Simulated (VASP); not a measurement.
# MnH4 (Fm-3m) in VASP: single point with PBE

Aim: the single point of MnH4 with PBE.

All numbers are computed with VASP 6.6.1; they aren't measurements. Logs are shortened: lines on timing, memory, paths and dates and some standing lists are left out, and cuts for length are marked.

### 1 The cell of the first run

Symmetry: Fm-3m, No. 225, cubic system. The conventional cell has a = 6.410 Å, b = 6.410 Å, c = 6.410 Å, α = 90.00°, β = 90.00°, γ = 90.00°. Within 2.1 Å of Mn (site symmetry m-3m) lie 8 H at 1.56 Å. Within 3.5 Å of Mn (site symmetry m-3m) lie 24 H at 2.63 Å and 6 Mn at 3.20 Å. Within 2.1 Å of H (site symmetry 3m) lie 1 Mn at 1.56 Å and 6 H at 1.80 to 1.98 Å.

The cell was generated, and may not be a known phase.

### 2 Single point, PBE, collinear spin, ferromagnetic start

INCAR

```
SYSTEM = MnH4
ALGO = Normal
EDIFF = 1E-6
ENCUT = 500
GGA = PE
GGA_COMPAT = .FALSE.
ISIF = 2
ISMEAR = 0
ISPIN = 2
LASPH = .TRUE.
LCHARG = .FALSE.
LMAXMIX = 4
LORBIT = 11
LREAL = .FALSE.
LWAVE = .FALSE.
MAGMOM = 4 4 0 0 0 0 0 0 0 0
NBANDS = 32
NELM = 200
PREC = Accurate
SIGMA = 0.15
```

KPOINTS

```
k-points
0
G
  3 3 3
  0 0 0
```

POSCAR

```
MnH4
1.0
    0.0000000000      3.2048051766      3.2048051766
    3.2048051766      0.0000000000      3.2048051766
    3.2048051766      3.2048051766      0.0000000000
Mn H
2 8
Direct
    0.0000000000      0.0000000000      0.0000000000
    0.5000000000      0.5000000000      0.5000000000
    0.1406406036      0.1406406036      0.1406406036
    0.1406406036      0.1406406036      0.5780781891
    0.1406406036      0.5780781891      0.1406406036
    0.5780781891      0.1406406036      0.1406406036
    0.8593593964      0.8593593964      0.4219218109
    0.8593593964      0.8593593964      0.8593593964
    0.8593593964      0.4219218109      0.8593593964
    0.4219218109      0.8593593964      0.8593593964
```

Potentials or basis: VASP PAW PBE potentials, release 64 (Mn_pv, H).

Run with:

```console
$ cat potpaw_PBE.64/Mn_pv/POTCAR potpaw_PBE.64/H/POTCAR > POTCAR
$ mpirun -np 1 vasp_std > vasp.out
```

OUTCAR:

```text
SYSTEM = MnH4
   EDIFF = 1E-6
   ENCUT = 500
   GGA = PE
   ISIF = 2
   ISMEAR = 0
   ISPIN = 2
   LASPH = .TRUE.
   LORBIT = 11
   LREAL = .FALSE.
   NELM = 200
   PREC = Accurate

 ion  position               nearest neighbor table
   1  0.000  0.000  0.000-   3 1.56   8 1.56   5 1.56   6 1.56   7 1.56   4 1.56   9 1.56  10 1.56

   2  0.500  0.500  0.500-
   3  0.141  0.141  0.141-   1 1.56
   4  0.141  0.141  0.578-   1 1.56
   5  0.141  0.578  0.141-   1 1.56
   6  0.578  0.141  0.141-   1 1.56
   7  0.859  0.859  0.422-   1 1.56
   8  0.859  0.859  0.859-   1 1.56
   9  0.859  0.422  0.859-   1 1.56
  10  0.422  0.859  0.859-   1 1.56

  LATTYP: Found a face centered cubic cell.
 ALAT       =     6.4096103532

  Lattice vectors:

 A1 = (   0.0000000000,   3.2048051766,   3.2048051766)
 A2 = (   3.2048051766,   0.0000000000,   3.2048051766)
 A3 = (   3.2048051766,   3.2048051766,   0.0000000000)

Analysis of symmetry for initial positions (statically):
=====================================================================
 Subroutine PRICEL returns:
 Original cell was already a primitive cell.

 Routine SETGRP: Setting up the symmetry group for a
 face centered cubic supercell.

 Subroutine GETGRP returns: Found 48 space group operations
 (whereof 48 operations were pure point group operations)
 out of a pool of 48 trial point group operations.

The static configuration has the point symmetry O_h .

Analysis of symmetry for dynamics (positions and initial velocities):
=====================================================================
 Subroutine PRICEL returns:
 Original cell was already a primitive cell.

 Routine SETGRP: Setting up the symmetry group for a
 face centered cubic supercell.

 Subroutine GETGRP returns: Found 48 space group operations
 (whereof 48 operations were pure point group operations)
 out of a pool of 48 trial point group operations.

The dynamic configuration has the point symmetry O_h .

Analysis of structural, dynamic, and magnetic symmetry:
=====================================================================
 Subroutine PRICEL returns:
 Original cell was already a primitive cell.

 Routine SETGRP: Setting up the symmetry group for a
 face centered cubic supercell.

 Subroutine GETGRP returns: Found 48 space group operations
 (whereof 48 operations were pure point group operations)
 out of a pool of 48 trial point group operations.

The overall configuration has the point symmetry O_h .

 Subroutine INISYM returns: Found 48 space group operations
 (whereof 48 operations are pure point group operations),
 and found     1 'primitive' translations

----------------------------------------------------------------------------------------

                                     Primitive cell

  volume of cell :      65.8317

  direct lattice vectors                    reciprocal lattice vectors
     0.000000000  3.204805177  3.204805177    -0.156015724  0.156015724  0.156015724
     3.204805177  0.000000000  3.204805177     0.156015724 -0.156015724  0.156015724
     3.204805177  3.204805177  0.000000000     0.156015724  0.156015724 -0.156015724

  length of vectors
     4.532278946  4.532278946  4.532278946     0.270227161  0.270227161  0.270227161

  position of ions in fractional coordinates (direct lattice)
     0.000000000  0.000000000  0.000000000
     0.500000000  0.500000000  0.500000000
     0.140640604  0.140640604  0.140640604
     0.140640604  0.140640604  0.578078189
     0.140640604  0.578078189  0.140640604
     0.578078189  0.140640604  0.140640604
     0.859359396  0.859359396  0.421921811
     0.859359396  0.859359396  0.859359396
     0.859359396  0.421921811  0.859359396
     0.421921811  0.859359396  0.859359396

  ion indices of the primitive-cell ions
   primitive index   ion index
                 1           1
                 2           2
                 3           3
                 4           4
                 5           5
                 6           6
                 7           7
                 8           8
                 9           9
                10          10

----------------------------------------------------------------------------------------

 KPOINTS: k-points

Automatic generation of k-mesh.
 Grid dimensions read from file:
 generate k-points for:    3    3    3

 Generating k-lattice:

  Cartesian coordinates                     Fractional coordinates (reciprocal lattice)
    -0.052005241  0.052005241  0.052005241     0.333333333  0.000000000  0.000000000
     0.052005241 -0.052005241  0.052005241     0.000000000  0.333333333  0.000000000
     0.052005241  0.052005241 -0.052005241     0.000000000  0.000000000  0.333333333

  Length of vectors
     0.090075720  0.090075720  0.090075720

  Shift w.r.t. Gamma in fractional coordinates (k-lattice)
     0.000000000  0.000000000  0.000000000

 Subroutine IBZKPT returns following result:
 ===========================================

 Found      4 irreducible k-points:

 Following reciprocal coordinates:
            Coordinates               Weight
  0.000000  0.000000  0.000000      1.000000
  0.333333  0.000000  0.000000      8.000000
  0.333333  0.333333  0.000000      6.000000
 -0.333333  0.333333  0.000000     12.000000
   k-points           NKPTS =      4   k-points in BZ     NKDIM =      4   number of bands    NBANDS=     32
   number of dos      NEDOS =    301   number of ions     NIONS =     10
   total plane-waves  NPLWV =  46656
   dimension x,y,z NGX =    36 NGY =   36 NGZ =   36
   dimension x,y,z NGXF=    72 NGYF=   72 NGZF=   72
   ions per type =               2   8
   NGX,Y,Z   is equivalent  to a cutoff of  13.20, 13.20, 13.20 a.u.
   NGXF,Y,Z  is equivalent  to a cutoff of  26.41, 26.41, 26.41 a.u.
 SYSTEM =  MnH4
   PREC   = accura    normal or accurate (medium, high low for compatibility)
   ISTART =      0    job   : 0-new  1-cont  2-samecut
   ICHARG =      2    charge: 1-file 2-atom 10-const
   ISPIN  =      2    spin polarized calculation?
   LNONCOLLINEAR =      F non collinear calculations
   LSORBIT =      F    spin-orbit coupling
   LASPH  =      T    aspherical Exc in radial PAW
   ENCUT  =  500.0 eV  36.75 Ry    6.06 a.u.   8.26  8.26  8.26*2*pi/ulx,y,z
   NELM   =    200;   NELMIN=  2; NELMDL= -5     # of ELM steps
   EDIFF  = 0.1E-05   stopping-criterion for ELM
   LREAL  =      F    real-space projection
   EDIFFG = 0.1E-04   stopping-criterion for IOM
   NSW    =      0    number of steps for IOM
   IBRION =     -1    ionic relax: 0-MD 1-quasi-New 2-CG
   NFREE  =      0    steps in history (QN), initial steepest desc. (CG)
   ISIF   =      2    stress and relaxation
   ISYM   =      2    0-nonsym 1-usesym 2-fastsym
   POTIM  = 0.5000    time-step for ionic-motion
   TEBEG  =    0.0;   TEEND  =   0.0 temperature during run
   PSTRESS=    0.0 pullay stress
   NELECT =      34.0000    total number of electrons
   NUPDOWN=      -1.0000    fix difference up-down
   EMIN   =  10.00;   EMAX   =-10.00  energy-range for DOS
   EFERMI =   0.00;   METHOD = LEGACY
   ISMEAR =     0;   SIGMA  =   0.15  broadening in eV -4-tet -1-fermi 0-gaus
   EFERMI_NEDOS =   21; number of points for ismear=-14 and -15
   IALGO  =     38    algorithm
   IMIX   =      4    mixing-type and parameters
     AMIX     =   0.40;   BMIX     =  1.00
     AMIX_MAG =   1.60;   BMIX_MAG =  1.00
  volume/ion in A,a.u.               =       6.58        44.43
  Fermi-wavevector in a.u.,A,eV,Ry     =   1.313478  2.482114 23.473108  1.725225
  Thomas-Fermi vector in A             =   2.443798
   LORBIT       =     11    0 simple, 1 ext, 2 COOP (PROOUT), +10 PAW based schemes
   GGA     = PE    functional components
   LHFCALC =     F    Hartree Fock is set to
   AEXX    =    0.0000 exact exchange contribution
   IVDW    =     0    specifies the selected vdW correction
   LEPSILON=     F    determine dielectric tensor
   LRPA    =     F    only Hartree local field effects (RPA)
 spin polarized calculation
 Gauss-broadening in eV      SIGMA  =   0.15
  energy-cutoff  :      500.00
  volume of cell :       65.83
 maximum number of plane-waves:      1687
 NGX is ok and might be reduce to    36
   NGX = 17   NGY = 17   NGZ = 17

 number of electron      33.9999984 magnetization       3.9234045

 Free energy of the ion-electron system (eV)
  ---------------------------------------------------
  ext. energy  EPLUGINS =         0.00000000
  ---------------------------------------------------
  free energy    TOTEN  =       -40.41181085 eV

  energy without entropy =      -40.38570858  energy(sigma->0) =      -40.39875971

 E-fermi :   2.8957     XC(G=0): -10.3067

 val. band max:        2.6408209862   @ k =  -0.3333   0.3333   0.0000
 cond. band min:       2.9110942199   @ k =   0.3333   0.0000   0.0000
 fundamental gap:      0.2702732337
 Fermi energy:         2.8957368587

 spin component 1

 k-point     1 :       0.0000    0.0000    0.0000
  band No.  band energies     occupation
      1     -48.2526      1.00000
      2     -48.2526      1.00000
      3     -48.2526      1.00000
      4     -44.2047      1.00000
      5     -44.2047      1.00000
      6     -44.2047      1.00000
[... 21 lines left out ...]
     28       8.3922      0.00000
     29      12.5664      0.00000
[... 65 lines left out ...]
 k-point     4 :      -0.3333    0.3333    0.0000
  band No.  band energies     occupation
      1     -48.2528      1.00000
      2     -48.2528      1.00000
      3     -48.2527      1.00000
      4     -44.2052      1.00000
      5     -44.2051      1.00000
      6     -44.2049      1.00000
[... 21 lines left out ...]
     28      12.0802      0.00000
     29      14.8250      0.00000
 Fermi energy:         2.8957368587

 spin component 2

 k-point     1 :       0.0000    0.0000    0.0000
  band No.  band energies     occupation
      1     -45.2628      1.00000
      2     -45.2628      1.00000
      3     -45.2628      1.00000
      4     -43.4391      1.00000
      5     -43.4391      1.00000
      6     -43.4391      1.00000
[... 21 lines left out ...]
     28       9.4671      0.00000
     29      12.7327      0.00000
[... 65 lines left out ...]
 k-point     4 :      -0.3333    0.3333    0.0000
  band No.  band energies     occupation
      1     -45.2632      1.00000
      2     -45.2632      1.00000
      3     -45.2629      1.00000
      4     -43.4395      1.00000
      5     -43.4394      1.00000
      6     -43.4393      1.00000
[... 21 lines left out ...]
     28      13.2491      0.00000
     29      15.0109      0.00000
 [bands above 29 left out]

------------------------ aborting loop because EDIFF is reached ----------------------------------------

  FORCE on cell =-STRESS in cart. coord.  units (eV):
  Direction    XX          YY          ZZ          XY          YZ          ZX
  --------------------------------------------------------------------------------------
  -------------------------------------------------------------------------------------
  Total       -0.7939806     -0.7939806     -0.7939806     -0.0000000     -0.0000000      0.0000000
  in kB      -19.3234907    -19.3234907    -19.3234907     -0.0000000     -0.0000000      0.0000000
  external PRESSURE =     -19.3234907 kB  Pullay stress =       0.0000000 kB

 VOLUME and BASIS-vectors are now :
 -----------------------------------------------------------------------------
  energy-cutoff  :      500.00
  volume of cell :       65.83
      direct lattice vectors                 reciprocal lattice vectors
     0.000000000  3.204805177  3.204805177    -0.156015724  0.156015724  0.156015724
     3.204805177  0.000000000  3.204805177     0.156015724 -0.156015724  0.156015724
     3.204805177  3.204805177  0.000000000     0.156015724  0.156015724 -0.156015724

 POSITION                                       TOTAL-FORCE (eV/Angst)
 -----------------------------------------------------------------------------------
      0.00000      0.00000      0.00000        -0.000000     -0.000000      0.000000
      3.20481      3.20481      3.20481         0.000000     -0.000000      0.000000
      0.90145      0.90145      0.90145        -0.015133     -0.015133     -0.015133
      2.30335      2.30335      0.90145         0.015133      0.015133     -0.015133
      2.30335      0.90145      2.30335         0.015133     -0.015133      0.015133
      0.90145      2.30335      2.30335        -0.015133      0.015133      0.015133
      4.10626      4.10626      5.50816        -0.015133     -0.015133      0.015133
      5.50816      5.50816      5.50816         0.015133      0.015133      0.015133
      4.10626      5.50816      4.10626        -0.015133      0.015133     -0.015133
      5.50816      4.10626      4.10626         0.015133     -0.015133     -0.015133
 -----------------------------------------------------------------------------------
    total drift:                                0.000000      0.000000      0.000000

  FREE ENERGIE OF THE ION-ELECTRON SYSTEM (eV)
  ---------------------------------------------------
  free  energy   TOTEN  =       -40.4118108454 eV

  energy  without entropy=      -40.3857085769  energy(sigma->0) =      -40.39875971

 total charge

# of ion       s       p       d       tot
------------------------------------------
    1        0.438   6.661   5.341  12.441
    2        0.173   6.078   4.834  11.085
    3        0.501   0.018   0.000   0.519
    4        0.501   0.018   0.000   0.519
    5        0.501   0.018   0.000   0.519
    6        0.501   0.018   0.000   0.519
    7        0.501   0.018   0.000   0.519
    8        0.501   0.018   0.000   0.519
    9        0.501   0.018   0.000   0.519
   10        0.501   0.018   0.000   0.519
--------------------------------------------------
tot          4.616  12.886  10.175  27.677

 magnetization (x)

# of ion       s       p       d       tot
------------------------------------------
    1        0.003   0.001  -1.021  -1.018
    2        0.066   0.021   4.406   4.493
    3        0.015  -0.000   0.000   0.015
    4        0.015  -0.000   0.000   0.015
    5        0.015  -0.000   0.000   0.015
    6        0.015  -0.000   0.000   0.015
    7        0.015  -0.000   0.000   0.015
    8        0.015  -0.000   0.000   0.015
    9        0.015  -0.000   0.000   0.015
   10        0.015  -0.000   0.000   0.015
--------------------------------------------------
tot          0.190   0.018   3.384   3.593
```

Wall time 60 s (1 thread of Intel Xeon 8259CL, shared host); peak memory 0.2 GiB.

Results:

```
Free energy                                           : -40.4118 eV
Pressure                                              : -1.9 GPa
Largest force                                         : 0.026 eV/Å
Net moment                                            : 3.92 μB per cell
Site moments                                          : Mn -1.02, +4.49; H +0.01 μB
Valence electrons inside the program's atomic spheres : Mn 12.44, 11.09; H 0.52
```

Forces on the atoms (eV/Å):
```
Mn   0.000  0.000  0.000
Mn   0.000  0.000  0.000
H   -0.015 -0.015 -0.015
H    0.015  0.015 -0.015
H    0.015 -0.015  0.015
H   -0.015  0.015  0.015
H   -0.015 -0.015  0.015
H    0.015  0.015  0.015
H   -0.015  0.015 -0.015
H    0.015 -0.015 -0.015
```

Caveat: the k points lie up to 0.57 Å⁻¹ apart.
